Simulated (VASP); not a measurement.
# SnSe2 in VASP: single point with r2SCAN

Aim: the single point of SnSe2 with r2SCAN.

Program: VASP 6.6.1. These are calculated values, not measurements. Logs are shortened: lines on timing, memory, paths and dates and some standing lists are left out, and cuts for length are marked.

## Step 1: The cell of the first run

The cell holds a slab with vacuum, 3 atoms: a = 3.835 Å, b = 3.764 Å, c = 30.065 Å, α = 90.00°, β = 90.00°, γ = 120.63°.

## Step 2: Single point, r2SCAN (uniaxial y strain -2.5%)

Contents of POSCAR:

```
SnSe2
1.0
    3.8351924853      0.0000000000      0.0000000000
   -1.9175962427      3.2383397676      0.0000000000
    0.0000000000      0.0000000000     30.0650267632
Sn Se
1 2
Direct
    0.0000000000      0.0000000000      0.2993511388
    0.3340841082      0.6681682165      0.3522035442
    0.6659158918      0.3318317835      0.2464987334
```

Contents of INCAR.step1:

```
SYSTEM = SnSe2
PREC = Accurate
ENCUT = 520
ISMEAR = 0
SIGMA = 0.01
LREAL = .FALSE.
LASPH = .TRUE.
NELM = 60
LDIPOL = .TRUE.
IDIPOL = 3
DIPOL = 0.5 0.5 0.299
NBANDS = 20
GGA = PE
ALGO = Normal
EDIFF = 1E-4
LWAVE = .TRUE.
LCHARG = .FALSE.
```

Contents of INCAR.step2:

```
SYSTEM = SnSe2
PREC = Accurate
ENCUT = 520
EDIFF = 1E-6
ISMEAR = 0
SIGMA = 0.01
LREAL = .FALSE.
LASPH = .TRUE.
NELM = 60
ALGO = Normal
ISIF = 2
LWAVE = .FALSE.
LCHARG = .TRUE.
LDIPOL = .TRUE.
IDIPOL = 3
DIPOL = 0.5 0.5 0.299
METAGGA = R2SCAN
LMIXTAU = .TRUE.
LELF = .TRUE.
LVHAR = .TRUE.
LVACPOTAV = .TRUE.
NBANDS = 20
ISTART = 1
```

Contents of KPOINTS:

```
Automatic mesh
0
G
  12 12 1
  0 0 0
```

Potentials or basis: VASP PAW PBE potentials, release 64 (Sn_d, Se).

Launch:

```bash
$ cat potpaw_PBE.64/Sn_d/POTCAR potpaw_PBE.64/Se/POTCAR > POTCAR
$ cp INCAR.step1 INCAR
$ mpirun -np 1 vasp_std > vasp.out
$ cp INCAR.step2 INCAR
$ mpirun -np 1 vasp_std > vasp.out
```

OUTCAR:

```text
SYSTEM = SnSe2
   PREC = Accurate
   ENCUT = 520
   EDIFF = 1E-6
   ISMEAR = 0
   LREAL = .FALSE.
   LASPH = .TRUE.
   NELM = 60
   ISIF = 2
   METAGGA = R2SCAN
   ISTART = 1

 ion  position               nearest neighbor table
   1  0.000  0.000  0.299-   3 2.68   2 2.68   3 2.71   2 2.71   3 2.71   2 2.71
   2  0.334  0.668  0.352-   1 2.68   1 2.71   1 2.71
   3  0.666  0.332  0.246-   1 2.68   1 2.71   1 2.71

  Warning from LATTYP: Monoclinic adjustment (A1->A3, A2->A1, A3->A2)!
  LATTYP: Found a base centered orthorhombic cell.
 ALAT       =     3.8351924853
 B/A-ratio  =     1.6887495374
 C/A-ratio  =     7.8392484545

  Lattice vectors:

 A1 = (   1.9175962427,  -3.2383397676,   0.0000000000)
 A2 = (   1.9175962426,   3.2383397676,   0.0000000000)
 A3 = (   0.0000000000,   0.0000000000,  30.0650267632)

Analysis of symmetry for initial positions (statically):
=====================================================================
 Subroutine PRICEL returns:
 Original cell was already a primitive cell.

 Routine SETGRP: Setting up the symmetry group for a
 base centered orthorhombic supercell.

 Subroutine GETGRP returns: Found  4 space group operations
 (whereof  2 operations were pure point group operations)
 out of a pool of  8 trial point group operations.

The static configuration has the point symmetry C_1h.
 The point group associated with its full space group is C_2h.

Analysis of symmetry for dynamics (positions and initial velocities):
=====================================================================
 Subroutine PRICEL returns:
 Original cell was already a primitive cell.

 Routine SETGRP: Setting up the symmetry group for a
 base centered orthorhombic supercell.

 Subroutine GETGRP returns: Found  4 space group operations
 (whereof  2 operations were pure point group operations)
 out of a pool of  8 trial point group operations.

The dynamic configuration has the point symmetry C_1h.
 The point group associated with its full space group is C_2h.

 Subroutine INISYM returns: Found  4 space group operations
 (whereof  2 operations are pure point group operations),
 and found     1 'primitive' translations

----------------------------------------------------------------------------------------

                                     Primitive cell

  volume of cell :     373.3973

  direct lattice vectors                    reciprocal lattice vectors
     3.835192485  0.000000000  0.000000000     0.260743106  0.154400105  0.000000000
    -1.917596243  3.238339768  0.000000000     0.000000000  0.308800210  0.000000000
     0.000000000  0.000000000 30.065026763     0.000000000  0.000000000  0.033261238

  length of vectors
     3.835192485  3.763511632 30.065026763     0.303028645  0.308800210  0.033261238

  position of ions in fractional coordinates (direct lattice)
     0.000000000  0.000000000  0.299351139
     0.334084108  0.668168216  0.352203544
     0.665915892  0.331831784  0.246498733

  ion indices of the primitive-cell ions
   primitive index   ion index
                 1           1
                 2           2
                 3           3

----------------------------------------------------------------------------------------

 KPOINTS: Automatic mesh

Automatic generation of k-mesh.
 Grid dimensions read from file:
 generate k-points for:   12   12    1

 Generating k-lattice:

  Cartesian coordinates                     Fractional coordinates (reciprocal lattice)
     0.021728592  0.012866675  0.000000000     0.083333333 -0.000000000  0.000000000
     0.000000000  0.025733351  0.000000000     0.000000000  0.083333333  0.000000000
     0.000000000  0.000000000  0.033261238     0.000000000  0.000000000  1.000000000

  Length of vectors
     0.025252387  0.025733351  0.033261238

  Shift w.r.t. Gamma in fractional coordinates (k-lattice)
     0.000000000  0.000000000  0.000000000

 Subroutine IBZKPT returns following result:
 ===========================================

 Found     43 irreducible k-points:

 Following reciprocal coordinates:
            Coordinates               Weight
  0.000000  0.000000  0.000000      1.000000
  0.083333  0.000000  0.000000      4.000000
  0.166667  0.000000  0.000000      4.000000
  0.250000  0.000000  0.000000      4.000000
  0.333333  0.000000  0.000000      4.000000
  0.416667  0.000000  0.000000      4.000000
[... 16 lines left out ...]
  0.333333  0.166667  0.000000      4.000000
  0.416667  0.166667  0.000000      4.000000
 [... further k-points ...]
   k-points           NKPTS =     43   k-points in BZ     NKDIM =     43   number of bands    NBANDS=     20
   number of dos      NEDOS =    301   number of ions     NIONS =      3
   total plane-waves  NPLWV = 188160
   dimension x,y,z NGX =    30 NGY =   28 NGZ =  224
   dimension x,y,z NGXF=    60 NGYF=   56 NGZF=  448
   ions per type =               1   2
   NGX,Y,Z   is equivalent  to a cutoff of  13.00, 12.37, 12.39 a.u.
   NGXF,Y,Z  is equivalent  to a cutoff of  26.01, 24.74, 24.77 a.u.
 SYSTEM =  SnSe2
   PREC   = accura    normal or accurate (medium, high low for compatibility)
   ISTART =      1    job   : 0-new  1-cont  2-samecut
   ICHARG =      0    charge: 1-file 2-atom 10-const
   ISPIN  =      1    spin polarized calculation?
   LNONCOLLINEAR =      F non collinear calculations
   LSORBIT =      F    spin-orbit coupling
   LASPH  =      T    aspherical Exc in radial PAW
   ENCUT  =  520.0 eV  38.22 Ry    6.18 a.u.   7.13  7.00 55.90*2*pi/ulx,y,z
   NELM   =     60;   NELMIN=  2; NELMDL=  0     # of ELM steps
   EDIFF  = 0.1E-05   stopping-criterion for ELM
   LREAL  =      F    real-space projection
   EDIFFG = 0.1E-04   stopping-criterion for IOM
   NSW    =      0    number of steps for IOM
   IBRION =     -1    ionic relax: 0-MD 1-quasi-New 2-CG
   NFREE  =      0    steps in history (QN), initial steepest desc. (CG)
   ISIF   =      2    stress and relaxation
   ISYM   =      2    0-nonsym 1-usesym 2-fastsym
   POTIM  = 0.5000    time-step for ionic-motion
   TEBEG  =    0.0;   TEEND  =   0.0 temperature during run
   PSTRESS=    0.0 pullay stress
   NELECT =      26.0000    total number of electrons
   NUPDOWN=      -1.0000    fix difference up-down
   EMIN   =  10.00;   EMAX   =-10.00  energy-range for DOS
   EFERMI =   0.00;   METHOD = LEGACY
   ISMEAR =     0;   SIGMA  =   0.01  broadening in eV -4-tet -1-fermi 0-gaus
   EFERMI_NEDOS =   21; number of points for ismear=-14 and -15
   IALGO  =     38    algorithm
   IMIX   =      4    mixing-type and parameters
     AMIX     =   0.40;   BMIX     =  1.00
     AMIX_MAG =   1.60;   BMIX_MAG =  1.00
  volume/ion in A,a.u.               =     124.47       839.94
  Fermi-wavevector in a.u.,A,eV,Ry     =   0.673507  1.272744  6.171765  0.453612
  Thomas-Fermi vector in A             =   1.749947
   LORBIT       =      0    0 simple, 1 ext, 2 COOP (PROOUT), +10 PAW based schemes
   METAGGA = R2SCAN    functional components
   LHFCALC =     F    Hartree Fock is set to
   AEXX    =    0.0000 exact exchange contribution
   IVDW    =     0    specifies the selected vdW correction
   LEPSILON=     F    determine dielectric tensor
   LRPA    =     F    only Hartree local field effects (RPA)
 non-spin polarized calculation
 Gauss-broadening in eV      SIGMA  =   0.01
  energy-cutoff  :      520.00
  volume of cell :      373.40
 maximum number of plane-waves:     10105
 NGX is ok and might be reduce to    30
   NGX = 15   NGY = 13   NGZ =111

 dipolmoment           0.000000      0.000000      0.000000 electrons x Angstroem

 number of electron      26.0000002 magnetization

 dipolmoment           0.000000      0.000000     -0.000002 electrons x Angstroem

 Free energy of the ion-electron system (eV)
  ---------------------------------------------------
  ext. energy  EPLUGINS =         0.00000000
  ---------------------------------------------------
  free energy    TOTEN  =       -54.56720135 eV

  energy without entropy =      -54.56720135  energy(sigma->0) =      -54.56720135

 E-fermi :  -4.0816     XC(G=0):  -2.2986

 val. band max:       -4.1421532523   @ k =   0.1667   0.0000   0.0000
 cond. band min:      -3.2097258916   @ k =   0.0000   0.5000   0.0000
 fundamental gap:      0.9324273607
 Fermi energy:        -4.0815891503

 k-point     1 :       0.0000    0.0000    0.0000
  band No.  band energies     occupation
      1     -26.0188      2.00000
      2     -26.0091      2.00000
      3     -25.9502      2.00000
      4     -25.9477      2.00000
      5     -25.9408      2.00000
      6     -18.3670      2.00000
[... 12 lines left out ...]
     19       2.0661      0.00000
     20       2.2795      0.00000

 k-point     2 :       0.0833    0.0000    0.0000
  band No.  band energies     occupation
      1     -26.0210      2.00000
      2     -26.0078      2.00000
      3     -25.9485      2.00000
      4     -25.9478      2.00000
      5     -25.9418      2.00000
      6     -18.2957      2.00000
[... 12 lines left out ...]
     19       2.1537      0.00000
     20       2.4103      0.00000

 k-point     3 :       0.1667    0.0000    0.0000
  band No.  band energies     occupation
      1     -26.0303      2.00000
      2     -26.0021      2.00000
      3     -25.9514      2.00000
      4     -25.9437      2.00000
      5     -25.9401      2.00000
      6     -18.0868      2.00000
[... 12 lines left out ...]
     19       2.4818      0.00000
     20       2.7512      0.00000

 k-point     4 :       0.2500    0.0000    0.0000
  band No.  band energies     occupation
      1     -26.0452      2.00000
      2     -25.9950      2.00000
      3     -25.9570      2.00000
      4     -25.9397      2.00000
      5     -25.9315      2.00000
      6     -17.7577      2.00000
[... 429 lines left out ...]
 k-point    23 :       0.3333    0.1667    0.0000
  band No.  band energies     occupation
      1     -26.0615      2.00000
      2     -26.0014      2.00000
      3     -25.9601      2.00000
      4     -25.9342      2.00000
      5     -25.9130      2.00000
      6     -16.7780      2.00000
[... 12 lines left out ...]
     19       4.4970      0.00000
     20       4.8364      0.00000

 k-point    24 :       0.4167    0.1667    0.0000
  band No.  band energies     occupation
      1     -26.0631      2.00000
      2     -26.0027      2.00000
      3     -25.9594      2.00000
      4     -25.9317      2.00000
      5     -25.9138      2.00000
      6     -16.5873      2.00000
[... 12 lines left out ...]
     19       5.3255      0.00000
     20       5.3795      0.00000

 [... further k-points ...]

------------------------ aborting loop because EDIFF is reached ----------------------------------------

 vacuum level on the upper side and lower side of the slab       (xc-potential included)        -0.051        -0.051

  FORCE on cell =-STRESS in cart. coord.  units (eV):
  Direction    XX          YY          ZZ          XY          YZ          ZX
  --------------------------------------------------------------------------------------
  -------------------------------------------------------------------------------------
  Total        0.3901242      1.4549301      0.0208711     -0.0000000      0.0047709     -0.0000000
  in kB        1.6739492      6.2428303      0.0895539     -0.0000000      0.0204712     -0.0000000
  external PRESSURE =       2.6687778 kB  Pullay stress =       0.0000000 kB

 VOLUME and BASIS-vectors are now :
 -----------------------------------------------------------------------------
  energy-cutoff  :      520.00
  volume of cell :      373.40
      direct lattice vectors                 reciprocal lattice vectors
     3.835192485  0.000000000  0.000000000     0.260743106  0.154400105  0.000000000
    -1.917596243  3.238339768  0.000000000     0.000000000  0.308800210  0.000000000
     0.000000000  0.000000000 30.065026763     0.000000000  0.000000000  0.033261238

 POSITION                                       TOTAL-FORCE (eV/Angst)
 -----------------------------------------------------------------------------------
      0.00000      0.00000      9.00000        -0.000000      0.000000      0.000000
     -0.00000      2.16376     10.58901        -0.000000      0.001524      0.012991
      1.91760      1.07458      7.41099         0.000000     -0.001524     -0.012991
 -----------------------------------------------------------------------------------
    total drift:                                0.000024      0.000012      0.000203

  FREE ENERGIE OF THE ION-ELECTRON SYSTEM (eV)
  ---------------------------------------------------
  free  energy   TOTEN  =       -54.5672013473 eV

  energy  without entropy=      -54.5672013473  energy(sigma->0) =      -54.56720135

 vacuum level on the upper side and lower side of the slab         2.080         2.080
```

It took 23 min on 1 thread of AMD EPYC 7R43 (Zen 3), shared host; peak memory 0.64 GiB.

Results:

```
Free energy                            : -54.5672 eV
Largest force                          : 0.013 eV/Å
Band gap on the k mesh                 : 0.93 eV, indirect (least direct gap 1.45 eV)
Ionisation potential of the upper face : 6.22 eV
```

Forces on the atoms (eV/Å):
```
Sn   0.000  0.000  0.000
Se   0.000  0.002  0.013
Se   0.000 -0.002 -0.013
```

Levels at points of the mesh, in eV from the valence-band top:
| k point | band 9 | band 10 | band 11 | band 12 | band 13 | band 14 | band 15 | band 16 | band 17 | band 18 |
| --- | --- | --- | --- | --- | --- | --- | --- | --- | --- | --- |
| (0.00, 0.00, 0.00) | -1.31 | -0.58 | -0.44 | -0.17 | -0.04 | 2.13 | 3.69 | 4.97 | 5.23 | 6.16 |
| (0.50, 0.00, 0.00) | -4.68 | -2.53 | -2.27 | -0.84 | -0.33 | 1.12 | 4.69 | 5.83 | 6.08 | 6.36 |
| (0.00, 0.50, 0.00) | -4.68 | -2.53 | -2.44 | -0.83 | -0.52 | 0.93 | 4.42 | 5.88 | 6.07 | 6.13 |

Caveat: the cell differs from its parent crystal (uniaxial y strain -2.5%); the PAW data sets were made with another functional, which shifts forces and pressure a little; spin-orbit coupling is left out, which moves the levels of the heavy elements.
